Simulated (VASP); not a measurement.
Input of a VASP 6.6.1 run:

Contents of POSCAR:

```
TaN
1.0
    2.8187081541      0.0000000000      0.0000000000
   -1.4093540771      2.4410728673      0.0000000000
    0.0000000000      0.0000000000      2.6538490686
Ta N
1 1
Direct
    0.3333333333      0.6666666667      0.5000000000
    0.0000000000      0.0000000000      0.0000000000
```

The input INCAR.step1:

```
ALGO     = Normal         # electronic algorithm
EDIFF    = 1E-4           # SCF threshold, eV
ENCUT    = 520            # plane-wave cutoff, eV
GGA      = PE             # functional
ISMEAR   = 0              # smearing method
LASPH    = T              # aspherical terms in the spheres
LCHARG   = F              # write CHGCAR
LREAL    = F              # projectors in reciprocal space
LWAVE    = T              # write WAVECAR
NBANDS   = 15             # bands
NELM     = 100            # most SCF steps
PREC     = Accurate       # precision mode
SIGMA    = 0.15           # smearing width, eV
```

Contents of INCAR.step2:

```
ALGO     = Normal         # electronic algorithm
EDIFF    = 1E-6           # SCF threshold, eV
ENCUT    = 520            # plane-wave cutoff, eV
ISIF     = 2              # what is computed and relaxed
ISMEAR   = 0              # smearing method
ISTART   = 1            
LASPH    = T              # aspherical terms in the spheres
LCHARG   = T              # write CHGCAR
LELF     = T              # ELF
LMIXTAU  = T            
LREAL    = F              # projectors in reciprocal space
LVHAR    = T            
LWAVE    = F              # write WAVECAR
METAGGA  = R2SCAN         # meta-GGA
NBANDS   = 15             # bands
NELM     = 100            # most SCF steps
PREC     = Accurate       # precision mode
SIGMA    = 0.15           # smearing width, eV
```

Contents of KPOINTS:

```
k-points
0
Gamma
  24 24 20
```

Potentials or basis: VASP PAW PBE potentials, release 64 (Ta_pv, N).

The run is started by

```bash
$ cat potpaw_PBE.64/Ta_pv/POTCAR potpaw_PBE.64/N/POTCAR > POTCAR
$ cp INCAR.step1 INCAR
$ mpirun -np 1 vasp_std > vasp.out
$ cp INCAR.step2 INCAR
$ mpirun -np 1 vasp_std > vasp.out
```

Problem. Estimate the pressure.

Solution. 90.2 GPa.

Problem. Predict the band gap on the k mesh.

Solution. Zero (bands 8 and 9 overlap by 0.55 eV).

Stress tensor (GPa, compression positive):
```
 73.56   0.00   0.00
  0.00  73.56   0.00
  0.00   0.00 123.59
```

Caveat: the cell differs from its parent crystal (strain -0.040 along x and y, -0.080 along z); the stress differs along the axes, from 74 to 124 GPa; the PAW data sets were made with another functional, which shifts forces and pressure a little; spin-orbit coupling is left out, which moves the levels of the heavy elements.

Time and hardware: the r2SCAN single point behind this (2 atoms in its input) took 6.9 min (wall time) on one MPI rank of AMD EPYC 9R45 (Zen 5). The host was shared with other jobs, which can slow a run.
